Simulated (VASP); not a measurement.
# In3Sb (P1) in VASP: single point with r2SCAN

Aim: the single point of In3Sb with r2SCAN.

All numbers are computed with VASP 6.6.1; they aren't measurements. Logs are shortened: lines on timing, memory, paths and dates and some standing lists are left out, and cuts for length are marked.

## (1) The cell of the first run

The typed cell holds 4 atoms: a = 4.898 Å, b = 4.807 Å, c = 4.794 Å, α = 88.91°, β = 90.82°, γ = 91.78°.

## (2) Single point, r2SCAN

File POSCAR:

```
In3Sb
1.0
    4.8969391272     -0.0751813922     -0.0345111175
   -0.0751813922      4.8059213716      0.0455972522
   -0.0345111175      0.0455972522      4.7934012415
In Sb
3 1
Direct
    0.4788969500      0.5217821267      0.0252955946
    0.5199644772     -0.0153039979      0.4810802604
   -0.0029877162      0.5010716015      0.4953692145
    0.0046760719     -0.0019076515     -0.0200878749
```

File INCAR.step1:

```
  PREC = Accurate
  ENCUT = 520
  ISMEAR = 0
  SIGMA = 0.1
  LREAL = False
  LASPH = True
  NELM = 80
  NBANDS = 30
  GGA = PE
  ALGO = Normal
  EDIFF = 1E-4
  LWAVE = True
  LCHARG = False
```

File INCAR.step2:

```
  PREC = Accurate
  ENCUT = 520
  EDIFF = 1E-6
  ISMEAR = 0
  SIGMA = 0.1
  LREAL = False
  LASPH = True
  NELM = 80
  ALGO = Normal
  ISIF = 2
  LWAVE = False
  LCHARG = False
  METAGGA = R2SCAN
  LMIXTAU = True
  NBANDS = 30
  ISTART = 1
```

File KPOINTS:

```
regular mesh
0
Gamma
  6 6 6
```

Potentials or basis: VASP PAW PBE potentials, release 64 (In_d, Sb).

On the command line:

```sh
> cat potpaw_PBE.64/In_d/POTCAR potpaw_PBE.64/Sb/POTCAR > POTCAR
> cp INCAR.step1 INCAR
> mpirun -np 1 vasp_std > vasp.out
> cp INCAR.step2 INCAR
> mpirun -np 1 vasp_std > vasp.out
```

OUTCAR:

```text
PREC = Accurate
   ENCUT = 520
   EDIFF = 1E-6
   ISMEAR = 0
   LREAL = False
   LASPH = True
   NELM = 80
   ISIF = 2
   METAGGA = R2SCAN
   ISTART = 1

 ion  position               nearest neighbor table
   1  0.479  0.522  0.025-   2 3.15   3 3.28   4 3.31   2 3.36   3 3.37   4 3.38   4 3.40   2 3.40
                             3 3.44   3 3.62   4 3.67   2 3.72
   2  0.520  0.985  0.481-   1 3.15   4 3.35   3 3.35   3 3.36   1 3.36   4 3.40   1 3.40   3 3.41
                             4 3.46   4 3.50   3 3.62   1 3.72
   3  0.997  0.501  0.495-   1 3.28   4 3.32   2 3.35   2 3.36   4 3.36   1 3.37   4 3.40   2 3.41
                             1 3.44   4 3.49   1 3.62   2 3.62
   4  0.005  0.998  0.980-   1 3.31   3 3.32   2 3.35   3 3.36   1 3.38   1 3.40   2 3.40   3 3.40
                             2 3.46   3 3.49   2 3.50   1 3.67

  LATTYP: Found a triclinic cell.
 ALAT       =     4.7937423365
 B/A-ratio  =     1.4398680871
 C/A-ratio  =     1.7304714129
 COS(alpha) =     0.0028721731
 COS(beta)  =     0.5804533938
 COS(gamma) =     0.7047187561

  Lattice vectors:

 A1 = (   0.0345111175,  -0.0455972522,  -4.7934012415)
 A2 = (   4.9314502447,  -0.1207786444,  -4.8279123590)
 A3 = (  -4.7872466175,  -4.7763372316,  -4.8044873762)

Analysis of symmetry for initial positions (statically):
=====================================================================
 Subroutine PRICEL returns:
 Original cell was already a primitive cell.

 Routine SETGRP: Setting up the symmetry group for a
 triclinic supercell.

 Subroutine GETGRP returns: Found  1 space group operations
 (whereof  1 operations were pure point group operations)
 out of a pool of  2 trial point group operations.

The static configuration has the point symmetry C_1 .

Analysis of symmetry for dynamics (positions and initial velocities):
=====================================================================
 Subroutine PRICEL returns:
 Original cell was already a primitive cell.

 Routine SETGRP: Setting up the symmetry group for a
 triclinic supercell.

 Subroutine GETGRP returns: Found  1 space group operations
 (whereof  1 operations were pure point group operations)
 out of a pool of  2 trial point group operations.

The dynamic configuration has the point symmetry C_1 .

 Subroutine INISYM returns: Found  1 space group operations
 (whereof  1 operations are pure point group operations),
 and found     1 'primitive' translations

----------------------------------------------------------------------------------------

                                     Primitive cell

  volume of cell :     112.7666

  direct lattice vectors                    reciprocal lattice vectors
     4.896939127 -0.075181392 -0.034511118     0.204268196  0.003181802  0.001440406
    -0.075181392  4.805921372  0.045597252     0.003181802  0.208144989 -0.001957072
    -0.034511118  0.045597252  4.793401241     0.001440406 -0.001957072  0.208649119

  length of vectors
     4.897637806  4.806725661  4.793742336     0.204298053  0.208178506  0.208663269

  position of ions in fractional coordinates (direct lattice)
     0.478896950  0.521782127  0.025295595
     0.519964477  0.984696002  0.481080260
     0.997012284  0.501071602  0.495369215
     0.004676072  0.998092349  0.979912125

  ion indices of the primitive-cell ions
   primitive index   ion index
                 1           1
                 2           2
                 3           3
                 4           4

----------------------------------------------------------------------------------------

 KPOINTS: regular mesh

Automatic generation of k-mesh.
 Grid dimensions read from file:
 generate k-points for:    6    6    6

 Generating k-lattice:

  Cartesian coordinates                     Fractional coordinates (reciprocal lattice)
     0.034044699  0.000530300  0.000240068     0.166666667 -0.000000000  0.000000000
     0.000530300  0.034690831 -0.000326179    -0.000000000  0.166666667  0.000000000
     0.000240068 -0.000326179  0.034774853     0.000000000 -0.000000000  0.166666667

  Length of vectors
     0.034049676  0.034696418  0.034777212

  Shift w.r.t. Gamma in fractional coordinates (k-lattice)
     0.000000000  0.000000000  0.000000000

 Subroutine IBZKPT returns following result:
 ===========================================

 Found    112 irreducible k-points:

 Following reciprocal coordinates:
            Coordinates               Weight
  0.000000  0.000000  0.000000      1.000000
  0.166667  0.000000  0.000000      2.000000
  0.333333  0.000000  0.000000      2.000000
  0.500000  0.000000  0.000000      1.000000
  0.000000  0.166667  0.000000      2.000000
  0.166667  0.166667  0.000000      2.000000
[... 16 lines left out ...]
  0.333333  0.000000  0.166667      2.000000
  0.500000  0.000000  0.166667      2.000000
 [... further k-points ...]
   k-points           NKPTS =    112   k-points in BZ     NKDIM =    112   number of bands    NBANDS=     30
   number of dos      NEDOS =    301   number of ions     NIONS =      4
   total plane-waves  NPLWV =  46656
   dimension x,y,z NGX =    36 NGY =   36 NGZ =   36
   dimension x,y,z NGXF=    72 NGYF=   72 NGZF=   72
   ions per type =               3   1
   NGX,Y,Z   is equivalent  to a cutoff of  12.22, 12.45, 12.48 a.u.
   NGXF,Y,Z  is equivalent  to a cutoff of  24.44, 24.90, 24.97 a.u.
 SYSTEM =  unknown system
   PREC   = accura    normal or accurate (medium, high low for compatibility)
   ISTART =      1    job   : 0-new  1-cont  2-samecut
   ICHARG =      0    charge: 1-file 2-atom 10-const
   ISPIN  =      1    spin polarized calculation?
   LNONCOLLINEAR =      F non collinear calculations
   LSORBIT =      F    spin-orbit coupling
   LASPH  =      T    aspherical Exc in radial PAW
   ENCUT  =  520.0 eV  38.22 Ry    6.18 a.u.   9.11  8.94  8.91*2*pi/ulx,y,z
   NELM   =     80;   NELMIN=  2; NELMDL=  0     # of ELM steps
   EDIFF  = 0.1E-05   stopping-criterion for ELM
   LREAL  =      F    real-space projection
   EDIFFG = 0.1E-04   stopping-criterion for IOM
   NSW    =      0    number of steps for IOM
   IBRION =     -1    ionic relax: 0-MD 1-quasi-New 2-CG
   NFREE  =      0    steps in history (QN), initial steepest desc. (CG)
   ISIF   =      2    stress and relaxation
   ISYM   =      2    0-nonsym 1-usesym 2-fastsym
   POTIM  = 0.5000    time-step for ionic-motion
   TEBEG  =    0.0;   TEEND  =   0.0 temperature during run
   PSTRESS=    0.0 pullay stress
   NELECT =      44.0000    total number of electrons
   NUPDOWN=      -1.0000    fix difference up-down
   EMIN   =  10.00;   EMAX   =-10.00  energy-range for DOS
   EFERMI =   0.00;   METHOD = LEGACY
   ISMEAR =     0;   SIGMA  =   0.10  broadening in eV -4-tet -1-fermi 0-gaus
   EFERMI_NEDOS =   21; number of points for ismear=-14 and -15
   IALGO  =     38    algorithm
   IMIX   =      4    mixing-type and parameters
     AMIX     =   0.40;   BMIX     =  1.00
     AMIX_MAG =   1.60;   BMIX_MAG =  1.00
  volume/ion in A,a.u.               =      28.19       190.25
  Fermi-wavevector in a.u.,A,eV,Ry     =   1.196278  2.260638 19.471050  1.431082
  Thomas-Fermi vector in A             =   2.332223
   LORBIT       =      0    0 simple, 1 ext, 2 COOP (PROOUT), +10 PAW based schemes
   METAGGA = R2SCAN    functional components
   LHFCALC =     F    Hartree Fock is set to
   AEXX    =    0.0000 exact exchange contribution
   IVDW    =     0    specifies the selected vdW correction
   LEPSILON=     F    determine dielectric tensor
   LRPA    =     F    only Hartree local field effects (RPA)
 non-spin polarized calculation
 Gauss-broadening in eV      SIGMA  =   0.10
  energy-cutoff  :      520.00
  volume of cell :      112.77
 maximum number of plane-waves:      3059
   NGX = 19   NGY = 17   NGZ = 17

 number of electron      44.0000011 magnetization

 Free energy of the ion-electron system (eV)
  ---------------------------------------------------
  ext. energy  EPLUGINS =         0.00000000
  ---------------------------------------------------
  free energy    TOTEN  =       -93.18488643 eV

  energy without entropy =      -93.17726290  energy(sigma->0) =      -93.18107467

 E-fermi :   6.8284     XC(G=0): -10.5890

 val. band max:        6.8208571303   @ k =   0.5000   0.1667   0.1667
 cond. band min:       6.8491132079   @ k =   0.1667   0.1667   0.5000
 fundamental gap:      0.0282560776
 Fermi energy:         6.8284051387

 k-point     1 :       0.0000    0.0000    0.0000
  band No.  band energies     occupation
      1      -8.4087      2.00000
      2      -8.3954      2.00000
      3      -8.3875      2.00000
      4      -8.3781      2.00000
      5      -8.2558      2.00000
      6      -8.2404      2.00000
[... 22 lines left out ...]
     29      13.1753      0.00000
     30      13.2777      0.00000

 k-point     2 :       0.1667    0.0000    0.0000
  band No.  band energies     occupation
      1      -8.4041      2.00000
      2      -8.3760      2.00000
      3      -8.3651      2.00000
      4      -8.3547      2.00000
      5      -8.2549      2.00000
      6      -8.2233      2.00000
[... 22 lines left out ...]
     29      13.7442      0.00000
     30      14.0744      0.00000

 k-point     3 :       0.3333    0.0000    0.0000
  band No.  band energies     occupation
      1      -8.3958      2.00000
      2      -8.3248      2.00000
      3      -8.3067      2.00000
      4      -8.2932      2.00000
      5      -8.2463      2.00000
      6      -8.1863      2.00000
[... 22 lines left out ...]
     29      13.5829      0.00000
     30      13.9657      0.00000

 k-point     4 :       0.5000    0.0000    0.0000
  band No.  band energies     occupation
      1      -8.3916      2.00000
      2      -8.2910      2.00000
      3      -8.2515      2.00000
      4      -8.2459      2.00000
      5      -8.2215      2.00000
      6      -8.1831      2.00000
[... 22 lines left out ...]
     29      12.0879      0.00000
     30      12.8847      0.00000

 k-point     5 :       0.0000    0.1667    0.0000
  band No.  band energies     occupation
      1      -8.3944      2.00000
      2      -8.3804      2.00000
      3      -8.3721      2.00000
      4      -8.3520      2.00000
      5      -8.2463      2.00000
      6      -8.2317      2.00000
[... 22 lines left out ...]
     29      13.4142      0.00000
     30      13.9252      0.00000
[... 526 lines left out ...]
     29      13.3443      0.00000
     30      14.0660      0.00000

 k-point    22 :       0.1667    0.0000    0.1667
  band No.  band energies     occupation
      1      -8.3879      2.00000
      2      -8.3609      2.00000
      3      -8.3551      2.00000
      4      -8.3319      2.00000
      5      -8.2438      2.00000
      6      -8.2153      2.00000
[... 22 lines left out ...]
     29      13.4842      0.00000
     30      13.8636      0.00000

 k-point    23 :       0.3333    0.0000    0.1667
  band No.  band energies     occupation
      1      -8.3766      2.00000
      2      -8.3212      2.00000
      3      -8.2962      2.00000
      4      -8.2828      2.00000
      5      -8.2331      2.00000
      6      -8.1866      2.00000
[... 22 lines left out ...]
     29      12.3122      0.00000
     30      12.8495      0.00000

 k-point    24 :       0.5000    0.0000    0.1667
  band No.  band energies     occupation
      1      -8.3723      2.00000
      2      -8.2850      2.00000
      3      -8.2599      2.00000
      4      -8.2418      2.00000
      5      -8.2255      2.00000
      6      -8.1906      2.00000
[... 22 lines left out ...]
     29      11.9504      0.00000
     30      12.9092      0.00000

 [... further k-points ...]
[... 5 lines left out ...]
  --------------------------------------------------------------------------------------
  -------------------------------------------------------------------------------------
  Total       -0.4404182     -0.6231680     -0.5857819      0.0389803     -0.0011653      0.1324646
  in kB       -6.2574209     -8.8539121     -8.3227342      0.5538284     -0.0165558      1.8820452
  external PRESSURE =      -7.8113557 kB  Pullay stress =       0.0000000 kB

 VOLUME and BASIS-vectors are now :
 -----------------------------------------------------------------------------
  energy-cutoff  :      520.00
  volume of cell :      112.77
      direct lattice vectors                 reciprocal lattice vectors
     4.896939127 -0.075181392 -0.034511118     0.204268196  0.003181802  0.001440406
    -0.075181392  4.805921372  0.045597252     0.003181802  0.208144989 -0.001957072
    -0.034511118  0.045597252  4.793401241     0.001440406 -0.001957072  0.208649119

 POSITION                                       TOTAL-FORCE (eV/Angst)
 -----------------------------------------------------------------------------------
      2.30503      2.47279      0.12852         0.013254     -0.175639     -0.196548
      2.45560      4.71522      2.33297        -0.030423      0.210434      0.204966
      4.82754      2.35574      2.36294        -0.007566     -0.090083      0.130297
     -0.08596      4.84108      4.74246         0.024735      0.055287     -0.138715
 -----------------------------------------------------------------------------------
    total drift:                                0.001381      0.000323     -0.001232

  FREE ENERGIE OF THE ION-ELECTRON SYSTEM (eV)
  ---------------------------------------------------
  free  energy   TOTEN  =       -93.1848864330 eV

  energy  without entropy=      -93.1772628996  energy(sigma->0) =      -93.18107467
```

Run time: 7.9 min. Hardware: 1 thread of Intel Xeon 6975P-C (Granite Rapids), shared host; peak memory 0.44 GiB.

Results:

| Item | Value |
| --- | --- |
| Free energy | -93.1849 eV |
| Pressure | -0.8 GPa |
| Largest force | 0.295 eV/Å |
| Band gap on the k mesh | zero (bands 22 and 23 overlap by 3.57 eV) |

Forces on the atoms (eV/Å):
```
In   0.013 -0.176 -0.197
In  -0.030  0.210  0.205
In  -0.008 -0.090  0.130
Sb   0.025  0.055 -0.139
```

Caveat: the PAW data sets were made with another functional, which shifts forces and pressure a little; spin-orbit coupling is left out, which moves the levels of the heavy elements.

The gap in the log of VASP goes by the Fermi energy; the results here count the filled bands.